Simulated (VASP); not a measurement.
Wanted: the native input for a VASP 6.6.1 run.

```
Task                   : single point
Functional             : PBE
Potentials or basis    : VASP PAW PBE potentials, release 64 (Si, Cl)
Cutoff                 : 500 eV
k mesh                 : 6 × 6 × 6
Occupations            : gaussian, width 0.02 eV
Spin                   : no spin polarisation
Dipole correction      : no
Further INCAR settings : ALGO = Normal; EDIFF = 1e-06; NBANDS = 37
```

The structure of Si3Cl2 lies in POSCAR:

```
Si3Cl2
1.0
    6.0294501363      0.0000000000      0.0000000000
    0.0000000000      6.0294501363      0.0000000000
    0.0000000000      0.0000000000      5.9747492521
Si Cl
6 4
Direct
    0.5000000000      0.5000000000      0.0000000000
    0.0000000000      0.0000000000      0.0000000000
    0.1464913536      0.6464913536      0.8225032773
    0.6464913536      0.8535086464      0.1774967227
    0.3535086464      0.1464913536      0.1774967227
    0.8535086464      0.3535086464      0.8225032773
    0.1879548876      0.6879548876      0.4764035804
    0.6879548876      0.8120451124      0.5235964196
    0.3120451124      0.1879548876      0.5235964196
    0.8120451124      0.3120451124      0.4764035804
```

One way to write it, as run:

INCAR

```
PREC     = Accurate       # precision mode
ENCUT    = 500            # plane-wave cutoff, eV
EDIFF    = 1E-6           # SCF threshold, eV
ISMEAR   = 0              # smearing method
SIGMA    = 0.02           # smearing width, eV
LREAL    = False          # projectors in reciprocal space
LASPH    = True           # aspherical terms in the spheres
NELM     = 120            # most SCF steps
ALGO     = Normal         # electronic algorithm
ISIF     = 2              # what is computed and relaxed
LWAVE    = False          # write WAVECAR
LCHARG   = False          # write CHGCAR
GGA      = PE             # functional
NBANDS   = 37             # bands
GGA_COMPAT= False
```

KPOINTS

```
regular mesh
0
Gamma
  6 6 6
```

Potentials or basis: VASP PAW PBE potentials, release 64 (Si, Cl).

Command:

```sh
$ cat potpaw_PBE.64/Si/POTCAR potpaw_PBE.64/Cl/POTCAR > POTCAR
$ mpirun -np 1 vasp_std > vasp.out
```

It gave:

```json
{
 "Pressure": "-2.0 GPa",
 "Largest force": "0.049 eV/Å",
 "Band gap on the k mesh": "0.61 eV"
}
```

Run time: 3.3 min on 1 thread of Oxide Virtual Turin-like Processor, with other jobs on the host, peak memory 0.41 GiB.
